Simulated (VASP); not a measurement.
Input of a VASP 6.6.1 run:

INCAR

```
SYSTEM = ScSi7O16
PREC = Accurate
ENCUT = 520
EDIFF = 1E-6
ISMEAR = -1
SIGMA = 0.01
LREAL = .FALSE.
LASPH = .TRUE.
NELM = 120
ALGO = Normal
ISIF = 2
LWAVE = .FALSE.
LCHARG = .FALSE.
GGA = PE
NBANDS = 86
NELECT = 136.0
GGA_COMPAT = .FALSE.
```

File KPOINTS:

```
Automatic mesh
0
Gamma
  1 1 1
  0.25 0.25 0.25
```

Contents of POSCAR:

```
ScSi7O16
1.0
    0.0000000000      5.0813926894      7.0944098913
    5.0813926894      0.0000000000      7.0944098913
    5.0813926894      5.0813926894      0.0000000000
Si Sc O
7 1 16
Direct
    0.2551961234      0.2501078131      0.4451204415
    0.7474551681      0.7496098045      0.9490890220
    0.0485072094      0.6936477561      0.1478159903
    0.5908916295      0.1574133140      0.6052749883
    0.4118565186      0.8420095574      0.3523452443
    0.9540970573      0.3058092279      0.8889194355
    0.0012891543     -0.0004274931      0.3073024891
    0.5012075454      0.4999138920      0.7888671356
    0.1357335154      0.2178669798      0.6840424867
    0.5436339254      0.7769844809      0.1239470110
    0.4583577096      0.3206464547      0.7523747140
    0.9452691799      0.8666873328      0.2802672578
    0.4586694444      0.2234565763      0.4434683705
    0.8671971436      0.7821128525      1.0356599454
    0.2058740648      0.8451924744      0.4121031990
    0.7516033127      0.3339322977      0.8980340616
    0.0571860210      0.1320421566      0.0909342619
    0.5447782034      0.6781893000      0.5297256525
    0.3308077239      0.0789147069      0.3290335298
    0.9058243835      0.5208396277      0.8916684487
    0.2512229411      0.6657869507      0.9831809283
    0.7969261039      0.1541491245      0.4623279640
    0.0967173388      0.4782005846      0.3164441282
    0.6719963228      0.9201924630      0.7370526751
```

Potentials or basis: VASP PAW PBE potentials, release 64 (Si, Sc_sv, O).

Run with:

```console
$ cat potpaw_PBE.64/Si/POTCAR potpaw_PBE.64/Sc_sv/POTCAR potpaw_PBE.64/O/POTCAR > POTCAR
$ mpirun -np 1 vasp_std > vasp.out
```

(1) Estimate the largest force.

Answers

(1) 0.074 eV/Å.

Caveat: the cell carries a net charge on a neutralising background, which shifts energy and pressure.

Run time: the PBE single point behind this (24 atoms in its input) took 3.4 min (wall time) on one MPI rank of Intel Xeon (Emerald Rapids). The host was shared with other jobs.
